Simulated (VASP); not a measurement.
# Si in VASP: a series of runs

Runs on Si. Level: PBE. Tasks: electric field gradients.

Everything below comes from runs of VASP 6.6.1. Logs are shortened: lines on timing, memory, paths and dates and some standing lists are left out, and cuts for length are marked.

## (1) The cell of the first run

The structure is cubic, space group Fd-3m (No. 227). Conventional cell: a = 5.470 Å, b = 5.470 Å, c = 5.470 Å, α = 90.00°, β = 90.00°, γ = 90.00°. Si (site symmetry -43m) has 4 Si at 2.37 Å within 3.1 Å.

## (2) Electric field gradients, PBE

Input file INCAR:

```
PREC = Accurate
ENCUT = 520
EDIFF = 1E-8
ISMEAR = -1
SIGMA = 0.05
LREAL = F
LASPH = T
NELM = 80
ALGO = Normal
ISIF = 2
LWAVE = F
LCHARG = F
GGA = PE
LEFG = T
NBANDS = 11
```

Input file KPOINTS:

```
Automatic mesh
0
Gamma
  10 10 10
```

Input file POSCAR:

```
Si
1.0
    0.0000000000      2.7349159646      2.7349159646
    2.7349159646      0.0000000000      2.7349159646
    2.7349159646      2.7349159646      0.0000000000
Si
2
Direct
    0.0000000000      0.0000000000      0.0000000000
    0.2500000000      0.2500000000      0.2500000000
```

Potentials or basis: VASP PAW PBE potentials, release 64 (Si).

Launch:

```console
$ cat potpaw_PBE.64/Si/POTCAR > POTCAR
$ mpirun -np 1 vasp_std > vasp.out
```

OUTCAR:

```text
PREC = Accurate
   ENCUT = 520
   EDIFF = 1E-8
   ISMEAR = -1
   LREAL = F
   LASPH = T
   NELM = 80
   ISIF = 2
   GGA = PE

 ion  position               nearest neighbor table
   1  0.000  0.000  0.000-   2 2.37   2 2.37   2 2.37   2 2.37
   2  0.250  0.250  0.250-   1 2.37   1 2.37   1 2.37   1 2.37

  LATTYP: Found a face centered cubic cell.
 ALAT       =     5.4698319292

  Lattice vectors:

 A1 = (   0.0000000000,   2.7349159646,   2.7349159646)
 A2 = (   2.7349159646,   0.0000000000,   2.7349159646)
 A3 = (   2.7349159646,   2.7349159646,   0.0000000000)

Analysis of symmetry for initial positions (statically):
=====================================================================
 Subroutine PRICEL returns:
 Original cell was already a primitive cell.

 Routine SETGRP: Setting up the symmetry group for a
 face centered cubic supercell.

 Subroutine GETGRP returns: Found 48 space group operations
 (whereof 24 operations were pure point group operations)
 out of a pool of 48 trial point group operations.

The static configuration has the point symmetry T_d .
 The point group associated with its full space group is O_h .

Analysis of symmetry for dynamics (positions and initial velocities):
=====================================================================
 Subroutine PRICEL returns:
 Original cell was already a primitive cell.

 Routine SETGRP: Setting up the symmetry group for a
 face centered cubic supercell.

 Subroutine GETGRP returns: Found 48 space group operations
 (whereof 24 operations were pure point group operations)
 out of a pool of 48 trial point group operations.

The dynamic configuration has the point symmetry T_d .
 The point group associated with its full space group is O_h .

 Subroutine INISYM returns: Found 48 space group operations
 (whereof 24 operations are pure point group operations),
 and found     1 'primitive' translations

----------------------------------------------------------------------------------------

                                     Primitive cell

  volume of cell :      40.9131

[... 127 lines left out ...]

 Free energy of the ion-electron system (eV)
  ---------------------------------------------------
  ext. energy  EPLUGINS =         0.00000000
  ---------------------------------------------------
  free energy    TOTEN  =       -10.84920274 eV

  energy without entropy =      -10.84918709  energy(sigma->0) =      -10.84919492

 E-fermi :   5.9049     XC(G=0):  -9.3248

 val. band max:        5.6101698921   @ k =   0.0000   0.0000   0.0000
 cond. band min:       6.2291257936   @ k =   0.4000   0.4000   0.0000
 fundamental gap:      0.6189559015
 Fermi energy:         5.9049009023

 k-point     1 :       0.0000    0.0000    0.0000
  band No.  band energies     occupation
      1      -6.2004      2.00000
      2       5.6102      1.99451
      3       5.6102      1.99451
      4       5.6102      1.99451
      5       8.1668      0.00000
      6       8.1668      0.00000
      7       8.1668      0.00000
      8       8.7372      0.00000
      9      13.3190      0.00000
     10      13.3190      0.00000
     11      13.4857      0.00000
[... 309 lines left out ...]
 k-point    24 :       0.4000    0.3000    0.0000
  band No.  band energies     occupation
      1      -4.0789      2.00000
      2       0.2182      2.00000
      3       2.8184      2.00000
      4       3.2278      2.00000
      5       6.6879      0.00000
      6       7.8765      0.00000
      7      12.4625      0.00000
      8      12.6037      0.00000
      9      16.0175      0.00000
     10      16.1448      0.00000
     11      17.6273      0.00000

 [... further k-points ...]
[... 5 lines left out ...]
  --------------------------------------------------------------------------------------
  -------------------------------------------------------------------------------------
  Total       -0.0155796     -0.0155796     -0.0155796      0.0000000     -0.0000000      0.0000000
  in kB       -0.6101054     -0.6101054     -0.6101054      0.0000000     -0.0000000      0.0000000
  external PRESSURE =      -0.6101054 kB  Pullay stress =       0.0000000 kB

 VOLUME and BASIS-vectors are now :
 -----------------------------------------------------------------------------
  energy-cutoff  :      520.00
  volume of cell :       40.91
      direct lattice vectors                 reciprocal lattice vectors
     0.000000000  2.734915965  2.734915965    -0.182820974  0.182820974  0.182820974
     2.734915965  0.000000000  2.734915965     0.182820974 -0.182820974  0.182820974
     2.734915965  2.734915965  0.000000000     0.182820974  0.182820974 -0.182820974

 POSITION                                       TOTAL-FORCE (eV/Angst)
 -----------------------------------------------------------------------------------
      0.00000      0.00000      0.00000         0.000000      0.000000      0.000000
      1.36746      1.36746      1.36746        -0.000000     -0.000000     -0.000000
 -----------------------------------------------------------------------------------
    total drift:                               -0.000000     -0.000000     -0.000000

  FREE ENERGIE OF THE ION-ELECTRON SYSTEM (eV)
  ---------------------------------------------------
  free  energy   TOTEN  =       -10.8492027436 eV

  energy  without entropy=      -10.8491870872  energy(sigma->0) =      -10.84919492

 Electric field gradients (V/A^2)
---------------------------------------------------------------------
 ion       V_xx      V_yy      V_zz      V_xy      V_xz      V_yz
---------------------------------------------------------------------
   1      -0.000    -0.000    -0.000     0.000     0.000     0.000
   2      -0.000    -0.000    -0.000     0.000     0.000     0.000
---------------------------------------------------------------------

 Electric field gradients after diagonalization (V/A^2)
 (convention: |V_zz| > |V_xx| > |V_yy|)
----------------------------------------------------------------------
 ion       V_xx      V_yy      V_zz     asymmetry (V_yy - V_xx)/ V_zz
----------------------------------------------------------------------
   1      -0.000    -0.000     0.000       0.000
   2      -0.000    -0.000     0.000       0.000
----------------------------------------------------------------------

           NMR quadrupolar parameters

 Cq : quadrupolar parameter    Cq=e*Q*V_zz/h
 eta: asymmetry parameters     (V_yy - V_xx)/ V_zz
 Q  : nuclear electric quadrupole moment in mb (millibarn)
----------------------------------------------------------------------
 ion       Cq(MHz)       eta       Q (mb)
----------------------------------------------------------------------
   1       0.000       0.000       1.000
   2       0.000       0.000       1.000
----------------------------------------------------------------------
```

Wall time 11 s (1 thread of Intel Xeon 6975P-C (Granite Rapids), shared host); peak memory 0.16 GiB.

What came out:

```
Free energy            : -10.8492 eV
Pressure               : -0.1 GPa
Band gap on the k mesh : 0.62 eV, indirect (least direct gap 2.56 eV)
```

Levels at points of the mesh, in eV from the valence-band top:
```
           k point  band 2  band 3  band 4  band 5  band 6  band 7
(0.00, 0.00, 0.00)    0.00    0.00    0.00    2.56    2.56    2.56
(0.50, 0.00, 0.00)   -6.87   -1.18   -1.18    1.46    3.35    3.35
(0.50, 0.50, 0.00)   -7.74   -2.79   -2.79    0.75    0.75    9.93
```

Caveat: without QUAD_EFG the Cq values of the log hold for a quadrupole moment of 1 mb, not for the nuclei. A k mesh can miss the band edges.

## (3) Electric field gradients, PBE (z stretched by +3 % at fixed volume)

Input file INCAR:

```
PREC = Accurate ; ENCUT = 520
EDIFF = 1E-8 ; ISMEAR = -1
SIGMA = 0.05 ; LREAL = False
LASPH = True ; NELM = 60
ALGO = Normal ; ISIF = 2
LWAVE = False ; LCHARG = False
GGA = PE ; LEFG = True
NBANDS = 11
```

Input file KPOINTS:

```
Automatic mesh
0
Gamma
  13 13 13
```

Input file POSCAR:

```
Si
1.0
    0.0000000000      2.6947927733      2.8169634435
    2.6947927733      0.0000000000      2.8169634435
    2.6947927733      2.6947927733      0.0000000000
Si
2
Direct
    0.0000000000      0.0000000000      0.0000000000
    0.2500000000      0.2500000000      0.2500000000
```

Potentials or basis: VASP PAW PBE potentials, release 64 (Si).

Launch:

```console
$ cat potpaw_PBE.64/Si/POTCAR > POTCAR
$ mpirun -np 1 vasp_std > vasp.out
```

OUTCAR:

```text
PREC = Accurate
   ENCUT = 520
   EDIFF = 1E-8
   ISMEAR = -1
   LREAL = False
   LASPH = True
   NELM = 60
   ISIF = 2
   GGA = PE

 ion  position               nearest neighbor table
   1  0.000  0.000  0.000-   2 2.37   2 2.37   2 2.37   2 2.37
   2  0.250  0.250  0.250-   1 2.37   1 2.37   1 2.37   1 2.37

  LATTYP: Found a body centered tetragonal cell.
 ALAT       =     3.8110124878
 C/A-ratio  =     1.4783281097

  Lattice vectors:

 A1 = (  -2.6947927733,   0.0000000000,   2.8169634435)
 A2 = (   2.6947927733,   0.0000000000,   2.8169634435)
 A3 = (   0.0000000000,   2.6947927733,  -2.8169634435)

Analysis of symmetry for initial positions (statically):
=====================================================================
 Subroutine PRICEL returns:
 Original cell was already a primitive cell.

 Routine SETGRP: Setting up the symmetry group for a
 body centered tetragonal supercell.

 Subroutine GETGRP returns: Found 16 space group operations
 (whereof  8 operations were pure point group operations)
 out of a pool of 16 trial point group operations.

The static configuration has the point symmetry D_2d.
 The point group associated with its full space group is D_4h.

Analysis of symmetry for dynamics (positions and initial velocities):
=====================================================================
 Subroutine PRICEL returns:
 Original cell was already a primitive cell.

 Routine SETGRP: Setting up the symmetry group for a
 body centered tetragonal supercell.

 Subroutine GETGRP returns: Found 16 space group operations
 (whereof  8 operations were pure point group operations)
 out of a pool of 16 trial point group operations.

The dynamic configuration has the point symmetry D_2d.
 The point group associated with its full space group is D_4h.

 Subroutine INISYM returns: Found 16 space group operations
 (whereof  8 operations are pure point group operations),
 and found     1 'primitive' translations

----------------------------------------------------------------------------------------

                                     Primitive cell

  volume of cell :      40.9131

  direct lattice vectors                    reciprocal lattice vectors
     0.000000000  2.694792773  2.816963444    -0.185543024  0.185543024  0.177496091
     2.694792773  0.000000000  2.816963444     0.185543024 -0.185543024  0.177496091
     2.694792773  2.694792773  0.000000000     0.185543024  0.185543024 -0.177496091

  length of vectors
     3.898357492  3.898357492  3.811012488     0.316792187  0.316792187  0.316792187

  position of ions in fractional coordinates (direct lattice)
     0.000000000  0.000000000  0.000000000
     0.250000000  0.250000000  0.250000000

  ion indices of the primitive-cell ions
   primitive index   ion index
                 1           1
                 2           2

----------------------------------------------------------------------------------------
[... 80 lines left out ...]
   PSTRESS=    0.0 pullay stress
   NELECT =       8.0000    total number of electrons
   NUPDOWN=      -1.0000    fix difference up-down
   EMIN   =  10.00;   EMAX   =-10.00  energy-range for DOS
   EFERMI =   0.00;   METHOD = LEGACY
   ISMEAR =    -1;   SIGMA  =   0.05  broadening in eV -4-tet -1-fermi 0-gaus
   EFERMI_NEDOS =   21; number of points for ismear=-14 and -15
   IALGO  =     38    algorithm
   IMIX   =      4    mixing-type and parameters
     AMIX     =   0.40;   BMIX     =  1.00
     AMIX_MAG =   1.60;   BMIX_MAG =  1.00
  volume/ion in A,a.u.               =      20.46       138.05
  Fermi-wavevector in a.u.,A,eV,Ry     =   0.950205  1.795628 12.284569  0.902890
  Thomas-Fermi vector in A             =   2.078560
   LORBIT       =      0    0 simple, 1 ext, 2 COOP (PROOUT), +10 PAW based schemes
   GGA     = PE    functional components
   LHFCALC =     F    Hartree Fock is set to
   AEXX    =    0.0000 exact exchange contribution
   IVDW    =     0    specifies the selected vdW correction
   LEPSILON=     F    determine dielectric tensor
   LRPA    =     F    only Hartree local field effects (RPA)
 non-spin polarized calculation
  energy-cutoff  :      520.00
  volume of cell :       40.91
 maximum number of plane-waves:      1117
 NGX is ok and might be reduce to    30
   NGX = 15   NGY = 15   NGZ = 15

 number of electron       8.0000000 magnetization

 Free energy of the ion-electron system (eV)
  ---------------------------------------------------
  ext. energy  EPLUGINS =         0.00000000
  ---------------------------------------------------
  free energy    TOTEN  =       -10.83295974 eV

  energy without entropy =      -10.83290827  energy(sigma->0) =      -10.83293400

 E-fermi :   5.9057     XC(G=0):  -9.3273

 val. band max:        5.7229084513   @ k =   0.0000   0.0000   0.0000
 cond. band min:       6.1215326705   @ k =   0.3846   0.0000   0.3846
 fundamental gap:      0.3986242193
 Fermi energy:         5.9057299871

 k-point     1 :       0.0000    0.0000    0.0000
  band No.  band energies     occupation
      1      -6.1978      2.00000
      2       5.3963      1.99992
      3       5.7229      1.94965
      4       5.7229      1.94965
      5       8.1246      0.00000
      6       8.1246      0.00000
      7       8.2852      0.00000
      8       8.7097      0.00000
      9      12.9138      0.00000
     10      13.4889      0.00000
     11      13.7245      0.00000
[... 309 lines left out ...]
 k-point    24 :       0.4615    0.1538    0.0000
  band No.  band energies     occupation
      1      -4.0575      2.00000
      2      -0.5845      2.00000
      3       2.9709      2.00000
      4       4.1110      2.00000
      5       7.9116      0.00000
      6       9.2499      0.00000
      7      10.3181      0.00000
      8      11.9611      0.00000
      9      15.0139      0.00000
     10      16.1202      0.00000
     11      16.6683      0.00000

 [... further k-points ...]
[... 5 lines left out ...]
  --------------------------------------------------------------------------------------
  -------------------------------------------------------------------------------------
  Total        0.3610114      0.3610114     -0.8084091      0.0000000      0.0000000      0.0000000
  in kB       14.1374012     14.1374012    -31.6577356      0.0000000      0.0000000      0.0000000
  external PRESSURE =      -1.1276444 kB  Pullay stress =       0.0000000 kB

 VOLUME and BASIS-vectors are now :
 -----------------------------------------------------------------------------
  energy-cutoff  :      520.00
  volume of cell :       40.91
      direct lattice vectors                 reciprocal lattice vectors
     0.000000000  2.694792773  2.816963444    -0.185543024  0.185543024  0.177496091
     2.694792773  0.000000000  2.816963444     0.185543024 -0.185543024  0.177496091
     2.694792773  2.694792773  0.000000000     0.185543024  0.185543024 -0.177496091

 POSITION                                       TOTAL-FORCE (eV/Angst)
 -----------------------------------------------------------------------------------
      0.00000      0.00000      0.00000         0.000000      0.000000     -0.000000
      1.34740      1.34740      1.40848        -0.000000     -0.000000      0.000000
 -----------------------------------------------------------------------------------
    total drift:                               -0.000000     -0.000000     -0.000000

  FREE ENERGIE OF THE ION-ELECTRON SYSTEM (eV)
  ---------------------------------------------------
  free  energy   TOTEN  =       -10.8329597387 eV

  energy  without entropy=      -10.8329082689  energy(sigma->0) =      -10.83293400

 Electric field gradients (V/A^2)
---------------------------------------------------------------------
 ion       V_xx      V_yy      V_zz      V_xy      V_xz      V_yz
---------------------------------------------------------------------
   1       0.081     0.081    -0.163     0.000    -0.000    -0.000
   2       0.081     0.081    -0.163     0.000    -0.000    -0.000
---------------------------------------------------------------------

 Electric field gradients after diagonalization (V/A^2)
 (convention: |V_zz| > |V_xx| > |V_yy|)
----------------------------------------------------------------------
 ion       V_xx      V_yy      V_zz     asymmetry (V_yy - V_xx)/ V_zz
----------------------------------------------------------------------
   1       0.081     0.081    -0.163       0.001
   2       0.081     0.081    -0.163       0.001
----------------------------------------------------------------------

           NMR quadrupolar parameters

 Cq : quadrupolar parameter    Cq=e*Q*V_zz/h
 eta: asymmetry parameters     (V_yy - V_xx)/ V_zz
 Q  : nuclear electric quadrupole moment in mb (millibarn)
----------------------------------------------------------------------
 ion       Cq(MHz)       eta       Q (mb)
----------------------------------------------------------------------
   1      -0.000       0.001       1.000
   2      -0.000       0.001       1.000
----------------------------------------------------------------------
```

OSZICAR:

```text
N       E                     dE             d eps       ncg     rms          rms(c)
DAV:   1     0.609377904410E+01    0.60938E+01   -0.31414E+03  4312   0.560E+02
DAV:   2    -0.104791141429E+02   -0.16573E+02   -0.15951E+02  5670   0.839E+01
DAV:   3    -0.109964243263E+02   -0.51731E+00   -0.51596E+00  5588   0.124E+01
DAV:   4    -0.110003545572E+02   -0.39302E-02   -0.39297E-02  5140   0.136E+00
DAV:   5    -0.110003967407E+02   -0.42184E-04   -0.42183E-04  5497   0.132E-01    0.474E+00
DAV:   6    -0.108849874062E+02    0.11541E+00   -0.64719E-02  4948   0.104E+00    0.288E+00
DAV:   7    -0.108314696310E+02    0.53518E-01   -0.12681E-01  4954   0.157E+00    0.166E-01
DAV:   8    -0.108327256581E+02   -0.12560E-02   -0.57460E-03  4958   0.407E-01    0.793E-02
DAV:   9    -0.108329350147E+02   -0.20936E-03   -0.20417E-04  5406   0.868E-02    0.581E-02
DAV:  10    -0.108329588645E+02   -0.23850E-04   -0.20489E-05  5073   0.262E-02    0.505E-03
DAV:  11    -0.108329595492E+02   -0.68466E-06   -0.20414E-06  5331   0.741E-03    0.311E-03
DAV:  12    -0.108329596904E+02   -0.14117E-06   -0.43325E-07  4922   0.410E-03    0.179E-03
DAV:  13    -0.108329597315E+02   -0.41179E-07   -0.44479E-09  5188   0.435E-04    0.214E-04
DAV:  14    -0.108329597387E+02   -0.71365E-08   -0.58339E-10  3014   0.162E-04
   1 F= -.10832960E+02 E0= -.10832934E+02  d E =-.514697E-04
```

stdout:

```text
POSCAR found type information on POSCAR Si
 POSCAR found :  1 types and       2 ions
 scaLAPACK will be used
 LDA part: xc-table for (Slater+PW92), standard interpolation
 POSCAR, INCAR and KPOINTS ok, starting setup
 FFT: planning ... GRIDC
 FFT: planning ... GRID_SOFT
 FFT: planning ... GRID
 WAVECAR not read
 entering main loop
ion   1

ion   2
```

It took 41 s on 1 thread of Intel Xeon 6975P-C (Granite Rapids), shared host; peak memory 0.2 GiB.

What came out:

* Free energy: -10.8330 eV
* Pressure: -0.1 GPa
* Band gap on the k mesh: 0.40 eV, indirect (least direct gap 2.36 eV)

Levels at points of the mesh, in eV from the valence-band top:
```tsv
k point	band 1	band 2	band 3	band 4	band 5	band 6	band 7	band 8
(0.00, 0.00, 0.00)	-11.92	-0.33	0.00	0.00	2.40	2.40	2.56	2.99
```

Caveat: without QUAD_EFG the Cq values of the log hold for a quadrupole moment of 1 mb, not for the nuclei.

(Part 1 of 2 ends here.)
